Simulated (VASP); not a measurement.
# MoS2 (P-3m1) in VASP: single point with r2SCAN

Aim: the single point of MoS2 with r2SCAN.

Program: VASP 6.6.1. These are calculated values, not measurements. Logs are shortened: lines on timing, memory, paths and dates and some standing lists are left out, and cuts for length are marked.

## 1. The cell of the first run

Symmetry: P-3m1, No. 164, trigonal system. Conventional cell: a = 3.216 Å, b = 3.216 Å, c = 21.859 Å, α = 90.00°, β = 90.00°, γ = 120.00°. Within 3.3 Å of Mo (site symmetry 3m) lie 6 S at 2.42 Å and 6 Mo at 3.22 Å. Within 3.3 Å of Mo (site symmetry -3m) lie 6 S at 2.42 Å and 6 Mo at 3.22 Å. S (site symmetry 3m) has 3 Mo at 2.42 Å and 6 S at 3.22 Å within 3.3 Å. Within 3.3 Å of S (site symmetry 3m) lie 3 Mo at 2.42 Å and 6 S at 3.22 Å. S (site symmetry 3m) has 3 Mo at 2.42 Å and 6 S at 3.22 Å within 3.3 Å.

## 2. Single point, r2SCAN (the distance across one plane changed)

Contents of POSCAR:

```
MoS2
1.0
   -3.2157181443      0.0000000000      0.0000000000
   -1.6078590721     -2.7848936044      0.0000000000
    0.0000000000      0.0000000000     21.8592766949
Mo S
3 6
Direct
    0.6666666667      0.6666666667      0.1438074621
    0.0000000000      0.0000000000      0.7189797930
    0.3333333333      0.3333333333      0.4313936275
    0.6666666667      0.6666666667      0.7900884371
    1.0000000000      0.0000000000      0.5025022716
    0.3333333333      0.3333333333      0.2149161062
    0.6666666667      0.6666666667      0.3602849834
    1.0000000000      0.0000000000      0.0726988179
    0.3333333333      0.3333333333      0.6478711489
```

Contents of INCAR.step1:

```
ALGO     = Normal         # electronic algorithm
EDIFF    = 1E-5           # SCF threshold, eV
ENCUT    = 550            # plane-wave cutoff, eV
GGA      = PE             # functional
GGA_COMPAT= F            
ISMEAR   = 0              # smearing method
KPAR     = 4            
LASPH    = T              # aspherical terms in the spheres
LCHARG   = F              # write CHGCAR
LREAL    = F              # projectors in reciprocal space
LWAVE    = T              # write WAVECAR
NBANDS   = 49             # bands
NELM     = 120            # most SCF steps
PREC     = Accurate       # precision mode
SIGMA    = 0.15           # smearing width, eV
```

Contents of INCAR.step2:

```
ALGO     = Normal         # electronic algorithm
EDIFF    = 1E-6           # SCF threshold, eV
ENCUT    = 550            # plane-wave cutoff, eV
GGA_COMPAT= F            
ISIF     = 2              # what is computed and relaxed
ISMEAR   = 0              # smearing method
ISTART   = 1            
KPAR     = 4            
LASPH    = T              # aspherical terms in the spheres
LCHARG   = T              # write CHGCAR
LMIXTAU  = T            
LREAL    = F              # projectors in reciprocal space
LVHAR    = T            
LWAVE    = F              # write WAVECAR
METAGGA  = R2SCAN         # meta-GGA
NBANDS   = 49             # bands
NELM     = 120            # most SCF steps
PREC     = Accurate       # precision mode
SIGMA    = 0.15           # smearing width, eV
```

Contents of KPOINTS:

```
k-points
0
Gamma
  17 17 3
```

Potentials or basis: VASP PAW PBE potentials, release 64 (Mo_sv, S).

Started as:

```sh
> cat potpaw_PBE.64/Mo_sv/POTCAR potpaw_PBE.64/S/POTCAR > POTCAR
> cp INCAR.step1 INCAR
> mpirun -np 4 vasp_std > vasp.out
> cp INCAR.step2 INCAR
> mpirun -np 4 vasp_std > vasp.out
```

OUTCAR:

```text
EDIFF = 1E-6
   ENCUT = 550
   ISIF = 2
   ISMEAR = 0
   ISTART = 1
   LASPH = T
   LREAL = F
   METAGGA = R2SCAN
   NELM = 120
   PREC = Accurate

 ion  position               nearest neighbor table
   1  0.667  0.667  0.144-   6 2.42   6 2.42   6 2.42   8 2.42   8 2.42   8 2.42
   2  0.000  0.000  0.719-   4 2.42   9 2.42   4 2.42   9 2.42   4 2.42   9 2.42
   3  0.333  0.333  0.431-   5 2.42   7 2.42   7 2.42   5 2.42   5 2.42   7 2.42
   4  0.667  0.667  0.790-   2 2.42   2 2.42   2 2.42
   5  0.000  0.000  0.503-   3 2.42   3 2.42   3 2.42
   6  0.333  0.333  0.215-   1 2.42   1 2.42   1 2.42
   7  0.667  0.667  0.360-   3 2.42   3 2.42   3 2.42
   8  0.000  0.000  0.073-   1 2.42   1 2.42   1 2.42
   9  0.333  0.333  0.648-   2 2.42   2 2.42   2 2.42

  LATTYP: Found a hexagonal cell.
 ALAT       =     3.2157181443
 C/A-ratio  =     6.7976345295

  Lattice vectors:

 A1 = (   1.6078590721,   2.7848936044,   0.0000000000)
 A2 = (  -3.2157181443,   0.0000000000,   0.0000000000)
 A3 = (   0.0000000000,   0.0000000000,  21.8592766949)

Analysis of symmetry for initial positions (statically):
=====================================================================
 Subroutine PRICEL returns:
 Original cell was already a primitive cell.

 Routine SETGRP: Setting up the symmetry group for a
 hexagonal supercell.

 Subroutine GETGRP returns: Found 12 space group operations
 (whereof  6 operations were pure point group operations)
 out of a pool of 24 trial point group operations.

The static configuration has the point symmetry C_3v.
 The point group associated with its full space group is D_3d.

Analysis of symmetry for dynamics (positions and initial velocities):
=====================================================================
 Subroutine PRICEL returns:
 Original cell was already a primitive cell.

 Routine SETGRP: Setting up the symmetry group for a
 hexagonal supercell.

 Subroutine GETGRP returns: Found 12 space group operations
 (whereof  6 operations were pure point group operations)
 out of a pool of 24 trial point group operations.

The dynamic configuration has the point symmetry C_3v.
 The point group associated with its full space group is D_3d.

 Subroutine INISYM returns: Found 12 space group operations
 (whereof  6 operations are pure point group operations),
 and found     1 'primitive' translations

----------------------------------------------------------------------------------------

[... 115 lines left out ...]
   TEBEG  =    0.0;   TEEND  =   0.0 temperature during run
   PSTRESS=    0.0 pullay stress
   NELECT =      78.0000    total number of electrons
   NUPDOWN=      -1.0000    fix difference up-down
   EMIN   =  10.00;   EMAX   =-10.00  energy-range for DOS
   EFERMI =   0.00;   METHOD = LEGACY
   ISMEAR =     0;   SIGMA  =   0.15  broadening in eV -4-tet -1-fermi 0-gaus
   EFERMI_NEDOS =   21; number of points for ismear=-14 and -15
   IALGO  =     38    algorithm
   IMIX   =      4    mixing-type and parameters
     AMIX     =   0.40;   BMIX     =  1.00
     AMIX_MAG =   1.60;   BMIX_MAG =  1.00
  volume/ion in A,a.u.               =      21.75       146.78
  Fermi-wavevector in a.u.,A,eV,Ry     =   1.204663  2.276483 19.744951  1.451213
  Thomas-Fermi vector in A             =   2.340382
   LORBIT       =      0    0 simple, 1 ext, 2 COOP (PROOUT), +10 PAW based schemes
   METAGGA = R2SCAN    functional components
   LHFCALC =     F    Hartree Fock is set to
   AEXX    =    0.0000 exact exchange contribution
   IVDW    =     0    specifies the selected vdW correction
   LEPSILON=     F    determine dielectric tensor
   LRPA    =     F    only Hartree local field effects (RPA)
 non-spin polarized calculation
 Gauss-broadening in eV      SIGMA  =   0.15
  energy-cutoff  :      550.00
  volume of cell :      195.76
 maximum number of plane-waves:      5778
 NGX is ok and might be reduce to    28

 number of electron      78.0000000 magnetization

 Free energy of the ion-electron system (eV)
  ---------------------------------------------------
  ext. energy  EPLUGINS =         0.00000000
  ---------------------------------------------------
  free energy    TOTEN  =      -132.43894963 eV

  energy without entropy =     -132.39925596  energy(sigma->0) =     -132.41910279

 E-fermi :   5.2991     XC(G=0):  -9.8864

 val. band max:        5.2758154927   @ k =   0.3529   0.1765   0.0000
 cond. band min:       5.3335917199   @ k =   0.4706   0.2353   0.3333
 fundamental gap:      0.0577762271
 Fermi energy:         5.2990695271

 k-point     1 :       0.0000    0.0000    0.0000
  band No.  band energies     occupation
      1     -58.5110      2.00000
      2     -58.5110      2.00000
      3     -58.4973      2.00000
      4     -31.8133      2.00000
      5     -31.8133      2.00000
      6     -31.8054      2.00000
[... 1237 lines left out ...]
     48       7.9017      0.00000
     49       8.8213      0.00000

 [... further k-points ...]

------------------------ aborting loop because EDIFF is reached ----------------------------------------

  FORCE on cell =-STRESS in cart. coord.  units (eV):
  Direction    XX          YY          ZZ          XY          YZ          ZX
  --------------------------------------------------------------------------------------
  -------------------------------------------------------------------------------------
  Total        0.0539669      0.0539669      0.0432516     -0.0000000      0.0000000     -0.0000000
  in kB        0.4416880      0.4416880      0.3539896     -0.0000000      0.0000000     -0.0000000
  external PRESSURE =       0.4124552 kB  Pullay stress =       0.0000000 kB

 VOLUME and BASIS-vectors are now :
 -----------------------------------------------------------------------------
  energy-cutoff  :      550.00
  volume of cell :      195.76
      direct lattice vectors                 reciprocal lattice vectors
    -3.215718144  0.000000000  0.000000000    -0.310972528  0.179540073  0.000000000
    -1.607859072 -2.784893604  0.000000000     0.000000000 -0.359080145  0.000000000
     0.000000000  0.000000000 21.859276695     0.000000000  0.000000000  0.045747168

 POSITION                                       TOTAL-FORCE (eV/Angst)
 -----------------------------------------------------------------------------------
     -3.21572     -1.85660      3.14353        -0.000000     -0.000000      0.006605
      0.00000      0.00000     15.71638         0.000000     -0.000000     -0.006605
     -1.60786     -0.92830      9.42995         0.000000     -0.000000      0.000000
     -3.21572     -1.85660     17.27076        -0.000000      0.000000      0.015934
      0.00000      0.00000     10.98434         0.000000      0.000000      0.012138
     -1.60786     -0.92830      4.69791        -0.000000     -0.000000      0.007320
     -3.21572     -1.85660      7.87557        -0.000000     -0.000000     -0.012138
      0.00000      0.00000      1.58914        -0.000000     -0.000000     -0.015934
     -1.60786     -0.92830     14.16199         0.000000     -0.000000     -0.007320
 -----------------------------------------------------------------------------------
    total drift:                               -0.000000     -0.000000     -0.000012

  FREE ENERGIE OF THE ION-ELECTRON SYSTEM (eV)
  ---------------------------------------------------
  free  energy   TOTEN  =      -132.4389496291 eV

  energy  without entropy=     -132.3992559588  energy(sigma->0) =     -132.41910279
```

OUTCAR.step1:

```text
EDIFF = 1E-5
   ENCUT = 550
   GGA = PE
   ISMEAR = 0
[... 1500 lines left out ...]
     -1.60786     -0.92830      4.69791         0.000000      0.000000      0.216086
     -3.21572     -1.85660      7.87557        -0.000000     -0.000000     -0.220622
      0.00000      0.00000      1.58914        -0.000000     -0.000000     -0.262538
     -1.60786     -0.92830     14.16199        -0.000000     -0.000000     -0.216086
 -----------------------------------------------------------------------------------
    total drift:                               -0.000000     -0.000000     -0.000005

  FREE ENERGIE OF THE ION-ELECTRON SYSTEM (eV)
  ---------------------------------------------------
  free  energy   TOTEN  =       -63.0514928239 eV

  energy  without entropy=      -63.0094868568  energy(sigma->0) =      -63.03048984
```

Run time: 41 min. Hardware: 4 MPI ranks of Oxide Virtual Turin-like, shared host; peak memory 0.85 GiB.

Results:

```yaml
Free_energy: -132.4389 eV
Pressure: 0.0 GPa
Largest_force: 0.016 eV/Å
Band_gap_on_the_k_mesh: zero (bands 39 and 40 overlap by 0.82 eV)
```

Forces in eV/Å, atoms in the order of the input:
```
Mo   0.000  0.000  0.007
Mo   0.000  0.000 -0.007
Mo   0.000  0.000  0.000
S    0.000  0.000  0.016
S    0.000  0.000  0.012
S    0.000  0.000  0.007
S    0.000  0.000 -0.012
S    0.000  0.000 -0.016
S    0.000  0.000 -0.007
```

Caveat: the cell differs from its parent crystal (the distance across one plane changed); the PAW data sets were made with another functional, which shifts forces and pressure a little.

The gap in the log of VASP goes by the Fermi energy; the results here count the filled bands.